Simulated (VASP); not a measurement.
# HgTe (P3_121) in VASP: relaxation of cell and atoms with PBE

Aim: the relaxation of cell and atoms of HgTe with PBE.

Program: VASP 6.6.1. These are calculated values, not measurements. Logs are shortened: lines on timing, memory, paths and dates and some standing lists are left out, and cuts for length are marked.

### 1 The cell of the first run

The structure is trigonal, space group P3_121 (No. 152). The conventional cell has a = 4.726 Å, b = 4.726 Å, c = 10.416 Å, α = 90.00°, β = 90.00°, γ = 120.00°. Within 3.6 Å of Hg (site symmetry 2) lie 4 Te at 2.74 to 3.36 Å. Within 3.6 Å of Te (site symmetry 2) lie 4 Hg at 2.74 to 3.36 Å.

### 2 Relaxation of cell and atoms, PBE

Input file INCAR:

```
  ALGO = Normal
  EDIFF = 1E-6
  EDIFFG = -0.005
  ENCUT = 600
  GGA = PE
  IBRION = 2
  ISIF = 3
  ISMEAR = 0
  KPAR = 4
  LASPH = T
  LCHARG = F
  LREAL = F
  LWAVE = F
  NELM = 80
  NSW = 100
  PREC = Accurate
  SIGMA = 0.02
```

Input file KPOINTS:

```
k-points
0
Gamma
  12 12 4
```

Input file POSCAR:

```
HgTe
1.0
    4.7257519305      0.0000000000      0.0000000000
   -2.3628759652      4.0926212238      0.0000000000
    0.0000000000      0.0000000000     10.4156075633
Hg Te
3 3
Direct
    0.3186779316      0.3186779316      0.0000000000
    0.0000000000      0.6813220684      0.6666666667
    0.6813220684      0.0000000000      0.3333333333
    0.4866017020      0.4866017020      0.5000000000
    0.0000000000      0.5133982980      0.1666666667
    0.5133982980      0.0000000000      0.8333333333
```

Potentials or basis: VASP PAW PBE potentials, release 64 (Hg, Te).

On the command line:

```bash
cat potpaw_PBE.64/Hg/POTCAR potpaw_PBE.64/Te/POTCAR > POTCAR
mpirun -np 4 vasp_std > vasp.out
```

OUTCAR:

```text
EDIFF = 1E-6
   EDIFFG = -0.005
   ENCUT = 600
   GGA = PE
   IBRION = 2
   ISIF = 3
   ISMEAR = 0
   LASPH = T
   LREAL = F
   NELM = 80
   NSW = 100
   PREC = Accurate

 ion  position               nearest neighbor table
   1  0.319  0.319  0.000-   6 2.74   5 2.74   6 3.36   5 3.36   5 3.75   6 3.75
   2  0.000  0.681  0.667-   6 2.74   4 2.74   6 3.36   4 3.36   6 3.75   4 3.75
   3  0.681  0.000  0.333-   5 2.74   4 2.74   5 3.36   4 3.36   5 3.75   4 3.75
   4  0.487  0.487  0.500-   3 2.74   2 2.74   3 3.36   2 3.36   2 3.75   3 3.75
   5  0.000  0.513  0.167-   3 2.74   1 2.74   3 3.36   1 3.36   3 3.75   1 3.75
   6  0.513  0.000  0.833-   2 2.74   1 2.74   2 3.36   1 3.36   2 3.75   1 3.75

  LATTYP: Found a hexagonal cell.
 ALAT       =     4.7257519305
 C/A-ratio  =     2.2040106456

  Lattice vectors:

 A1 = (   4.7257519305,   0.0000000000,   0.0000000000)
 A2 = (  -2.3628759652,   4.0926212238,   0.0000000000)
 A3 = (   0.0000000000,   0.0000000000,  10.4156075633)

Analysis of symmetry for initial positions (statically):
=====================================================================
 Subroutine PRICEL returns:
 Original cell was already a primitive cell.

 Routine SETGRP: Setting up the symmetry group for a
 hexagonal supercell.

 Subroutine GETGRP returns: Found  6 space group operations
 (whereof  2 operations were pure point group operations)
 out of a pool of 24 trial point group operations.

The static configuration has the point symmetry C_2 .
 The point group associated with its full space group is D_3 .

Analysis of symmetry for dynamics (positions and initial velocities):
=====================================================================
 Subroutine PRICEL returns:
 Original cell was already a primitive cell.

 Routine SETGRP: Setting up the symmetry group for a
 hexagonal supercell.

 Subroutine GETGRP returns: Found  6 space group operations
 (whereof  2 operations were pure point group operations)
 out of a pool of 24 trial point group operations.

The dynamic configuration has the point symmetry C_2 .
 The point group associated with its full space group is D_3 .

 Subroutine INISYM returns: Found  6 space group operations
 (whereof  2 operations are pure point group operations),
 and found     1 'primitive' translations

----------------------------------------------------------------------------------------

                                     Primitive cell

[... 108 lines left out ...]
   PSTRESS=    0.0 pullay stress
   NELECT =      54.0000    total number of electrons
   NUPDOWN=      -1.0000    fix difference up-down
   EMIN   =  10.00;   EMAX   =-10.00  energy-range for DOS
   EFERMI =   0.00;   METHOD = LEGACY
   ISMEAR =     0;   SIGMA  =   0.02  broadening in eV -4-tet -1-fermi 0-gaus
   EFERMI_NEDOS =   21; number of points for ismear=-14 and -15
   IALGO  =     38    algorithm
   IMIX   =      4    mixing-type and parameters
     AMIX     =   0.40;   BMIX     =  1.00
     AMIX_MAG =   1.60;   BMIX_MAG =  1.00
  volume/ion in A,a.u.               =      33.57       226.57
  Fermi-wavevector in a.u.,A,eV,Ry     =   1.055570  1.994738 15.159994  1.114228
  Thomas-Fermi vector in A             =   2.190773
   LORBIT       =      0    0 simple, 1 ext, 2 COOP (PROOUT), +10 PAW based schemes
   GGA     = PE    functional components
   LHFCALC =     F    Hartree Fock is set to
   AEXX    =    0.0000 exact exchange contribution
   IVDW    =     0    specifies the selected vdW correction
   LEPSILON=     F    determine dielectric tensor
   LRPA    =     F    only Hartree local field effects (RPA)
 conjugate gradient relaxation of ions
 non-spin polarized calculation
 Gauss-broadening in eV      SIGMA  =   0.02
  energy-cutoff  :      600.00
  volume of cell :      201.45
 maximum number of plane-waves:      6771
 NGX is ok and might be reduce to    40
   NGX = 19   NGY = 19   NGZ = 41

--------------------------------------- Ionic step        1  -------------------------------------------

 number of electron      53.9999997 magnetization

 Free energy of the ion-electron system (eV)
  ---------------------------------------------------
  ext. energy  EPLUGINS =         0.00000000
  ---------------------------------------------------
  free energy    TOTEN  =       -10.59733505 eV

  energy without entropy =      -10.59733505  energy(sigma->0) =      -10.59733505

------------------------ aborting loop because EDIFF is reached ----------------------------------------

  FORCE on cell =-STRESS in cart. coord.  units (eV):
  Direction    XX          YY          ZZ          XY          YZ          ZX
  --------------------------------------------------------------------------------------
  -------------------------------------------------------------------------------------
  Total        0.1989145      0.1989145      0.1579908      0.0000000      0.0000000      0.0000000
  in kB        1.5820487      1.5820487      1.2565660      0.0000000      0.0000000      0.0000000
  external PRESSURE =       1.4735545 kB  Pullay stress =       0.0000000 kB
[... 187 lines left out ...]
--------------------------------------- Ionic step        6  -------------------------------------------

 number of electron      53.9999998 magnetization

 Free energy of the ion-electron system (eV)
  ---------------------------------------------------
  ext. energy  EPLUGINS =         0.00000000
  ---------------------------------------------------
  free energy    TOTEN  =       -10.59774758 eV

  energy without entropy =      -10.59774758  energy(sigma->0) =      -10.59774758

 E-fermi :   3.0036     XC(G=0):  -8.9503

 val. band max:        2.9216932991   @ k =   0.0000   0.0000   0.5000
 cond. band min:       3.4988301424   @ k =   0.0000   0.0000   0.0000
 fundamental gap:      0.5771368433
 Fermi energy:         3.0035603605

 k-point     1 :       0.0000    0.0000    0.0000
  band No.  band energies     occupation
      1      -8.7495      2.00000
      2      -7.9437      2.00000
      3      -7.9437      2.00000
      4      -4.2113      2.00000
      5      -4.2113      2.00000
      6      -3.9435      2.00000
[... 829 lines left out ...]
     31       5.8835      0.00000
     32       6.8174      0.00000

 [... further k-points ...]

------------------------ aborting loop because EDIFF is reached ----------------------------------------

  FORCE on cell =-STRESS in cart. coord.  units (eV):
  Direction    XX          YY          ZZ          XY          YZ          ZX
  --------------------------------------------------------------------------------------
  -------------------------------------------------------------------------------------
  Total        0.0145649      0.0145649     -0.0089698      0.0000000     -0.0000000     -0.0000000
  in kB        0.1154575      0.1154575     -0.0711047      0.0000000     -0.0000000     -0.0000000
  external PRESSURE =       0.0532701 kB  Pullay stress =       0.0000000 kB
[... 21 lines left out ...]
  FREE ENERGIE OF THE ION-ELECTRON SYSTEM (eV)
  ---------------------------------------------------
  free  energy   TOTEN  =       -10.5977475770 eV

  energy  without entropy=      -10.5977475770  energy(sigma->0) =      -10.59774758

 reached required accuracy - stopping structural energy minimisation
```

Wall time 5.2 min (4 MPI ranks of Intel Xeon 6975P-C (Granite Rapids), shared host); peak memory 0.7 GiB.

What came out:

| Quantity | Value |
| --- | --- |
| Free energy | -10.5977 eV |
| Relaxed volume | 33.69 Å³/atom |
| Relaxed cell | a = 4.735 Å, b = 4.735 Å, c = 10.411 Å, α = 90.00°, β = 90.00°, γ = 120.00° |
| Space group after relaxing (to 0.1 Å) | P3_121 (No. 152) |
| Energy gained by relaxing | 0.1 meV/atom |
| Ionic steps | 6 |
| Pressure after relaxing | 0.0 GPa |
| Band gap on the k mesh | 0.58 eV (least direct gap 0.71 eV) |

Forces in eV/Å, atoms in the order of the input:
```
Hg   0.001  0.002  0.000
Hg   0.001 -0.002  0.000
Hg  -0.003  0.000  0.000
Te   0.000  0.000  0.000
Te   0.000  0.000  0.000
Te   0.000  0.000  0.000
```

The path:
```
step  energy change (eV)  largest force (eV/Å)  pressure (GPa)  volume (Å³)
   1              0.0000                0.0270            0.15       201.45
   2             -0.0003                0.0060           -0.05       202.35
   3             -0.0003                0.0025           -0.01       202.13
   4             -0.0003                0.0026            0.00       202.11
   5             -0.0004                0.0026            0.01       202.11
   6             -0.0004                0.0025            0.01       202.11
```

Final structure:
```
CELL_PARAMETERS angstrom
4.73456 0.00000 0.00000
-2.36728 4.10025 0.00000
0.00000 0.00000 10.41131
ATOMIC_POSITIONS crystal
Hg 0.31881 0.31881 0.00000
Hg 0.00000 0.68119 0.66667
Hg 0.68119 0.00000 0.33333
Te 0.48632 0.48632 0.50000
Te 0.00000 0.51368 0.16667
Te 0.51368 0.00000 0.83333
```

Levels at points of the mesh, in eV from the valence-band top:
```tsv
k point	band 23	band 24	band 25	band 26	band 27	band 28	band 29	band 30	band 31	band 32
(0.00, 0.00, 0.00)	-1.19	-1.19	-0.19	-0.19	-0.13	0.58	2.10	2.10	3.06	3.06
(0.50, 0.00, 0.00)	-2.18	-1.92	-1.24	-1.01	-0.82	0.86	1.57	1.80	2.63	4.38
(0.00, 0.00, 0.50)	-1.26	-1.25	-0.29	-0.29	0.00	1.39	1.39	2.17	2.49	4.08
(0.50, 0.00, 0.50)	-2.17	-1.93	-1.83	-1.00	-0.70	1.02	1.61	2.47	2.58	3.78
```

Caveat: spin-orbit coupling is left out, which moves the levels of the heavy elements. A k mesh can miss the band edges.
